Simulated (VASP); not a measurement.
Crystal: HS.

```
CELL_PARAMETERS angstrom
-2.15381 2.15893 2.85363
2.15381 -2.15893 2.85363
2.15381 2.15893 -2.85363
ATOMIC_POSITIONS crystal
H 0.71922 0.71922 0.00000
S 0.94878 0.94878 0.00000
```

- Program: VASP 6.6.1
- Task: relaxation of cell and atoms
- Functional: PBE
- Potentials or basis: VASP PAW PBE potentials, release 64 (H, S)
- Cutoff: 600 eV
- k mesh: 6 × 6 × 6
- Occupations: gaussian, width 0.1 eV
- Spin: no spin polarisation

At the start: pressure -0.2 GPa; volume 26.54 Å³/atom.

**Question.** How do energy, volume and symmetry change on relaxing?

**Answer.** Over 27 steps the energy falls by 472.7 meV/atom and the volume is 14.22 Å³/atom (-46.4 %); space group I4mm (No. 107, to 0.1 Å) before and after.

The path:
```
step  energy change (eV)  largest force (eV/Å)  pressure (GPa)  volume (Å³)
   1              0.0000                1.2337           -0.25        53.08
   2              0.0873                2.0649           -5.07        52.72
   3             -0.0309                0.1518           -2.11        52.97
   4             -0.0310                0.1048           -2.05        52.98
   5             -0.0619                0.1137           -2.21        50.73
   6             -0.1670                0.1276           -2.67        44.34
   7             -0.4168                0.1068           -2.68        33.10
   8             -0.0456                0.0881           37.73        16.25
   9             -0.5054                0.0929           -1.28        29.43
  10             -0.5779                0.1014            6.87        22.26
  11             -0.5835                0.1187            1.99        25.09
  12             -0.5891                0.1170            3.09        24.27
  13             -0.6078                0.2256            3.16        23.56
  14             -0.6177                0.6175            3.57        22.69
  15             -0.6393                0.6497            3.32        22.74
  16             -0.7002                0.7059            2.64        22.88
  17             -0.7964                0.7381            1.90        23.09
  18             -0.8619                0.6531            3.93        23.29
  19             -0.8859                1.0854            6.73        24.48
  20             -0.8938                0.4588            5.70        24.10
  21             -0.9321                0.0910            1.86        25.97
  22             -0.9402                0.2437           -0.95        27.97
  23             -0.9407                0.1762           -0.43        27.55
  24             -0.9415                0.1128            0.03        27.91
  25             -0.9417                0.0229           -0.12        27.80
  26             -0.9430                0.0127           -0.15        27.96
  27             -0.9454                0.0047           -0.18        28.43
```

Final structure:
```
CELL_PARAMETERS angstrom
-1.42187 1.43240 3.49026
1.42187 -1.43240 3.49026
1.42187 1.43240 -3.49026
ATOMIC_POSITIONS crystal
H 0.73711 0.73711 0.00000
S 0.93089 0.93089 0.00000
```

Caveat: the volume moved by over 15 % at a fixed basis, so the end points are rough; this functional lacks dispersion, which holds the molecules together, so the pressure and a relaxed volume are unreliable; an odd number of electrons without spin polarisation forces a metal; a magnetic or distorted state may lie lower.

Cost: the PBE cell relaxation behind this (2 atoms in its input) took 4.6 min of wall time on one MPI rank of AMD EPYC 7R13 (Zen 3). The command was `mpirun -np 1 vasp_std > vasp.out`. The host was shared with other jobs.
